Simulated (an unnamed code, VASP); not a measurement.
**One calculation of Y2Si, two programs**

```
Y Si
1.0
     6.63029    0.00000    0.00000
     0.00000    6.66172    0.00000
     0.00000    0.00000    4.07795
Y Si
4 2
Direct
  0.84765 0.25431 0.50000
  0.65235 0.75431 0.00000
  0.15235 0.74569 0.50000
  0.34765 0.24569 0.00000
  0.50000 0.50000 0.50000
  0.00000 0.00000 0.00000
```

Alike in both runs: functional PBE; k mesh 6 × 6 × 10; occupations gaussian, width 0.1 eV; no spin polarisation.

The unnamed code relaxed the structure, and its values are those at the end. VASP's run is a single point on that final structure, the one shown.

```csv
,VASP,unnamed code
version,VASP 6.6.1,unnamed code
potentials or method,"VASP PAW PBE potentials, release 64 (Y_sv, Si)","scalar-relativistic, plane waves, PAW"
plane-wave cutoff (eV),520,420
valence electrons in the cell,52,52
```

|  | VASP | unnamed code | unnamed code less VASP |
| --- | --- | --- | --- |
| gap on the k mesh at the Fermi level (eV) | none | none | - |
| pressure (GPa) | 0.0 | 0.0 | +0.04 |

A gap of «none» marks a metal or a gap that the smearing closes. The functional is the same, so the differences come from potentials, cutoffs and numerics.

Time and hardware:

|  | unnamed code | VASP |
| --- | --- | --- |
| wall time | 80 s | not given |
| run on | 1 thread | 1 core |
| processor | Intel Xeon 6975P-C (Granite Rapids) | Intel Xeon Platinum 8259CL (Skylake/Cascade Lake) |
| launch command | `dft run input.yaml --threads 1 --pin off --max-ram 2560MiB --backend cpu --events-out ev --progress --plain --runs-dir out` | `mpirun -np 1 vasp_std > vasp.out` |

Each time is that of a single run on a host shared with other jobs, which can slow it. The unnamed code's time covers its whole relaxation, of 5 steps. The unnamed code was a development build.
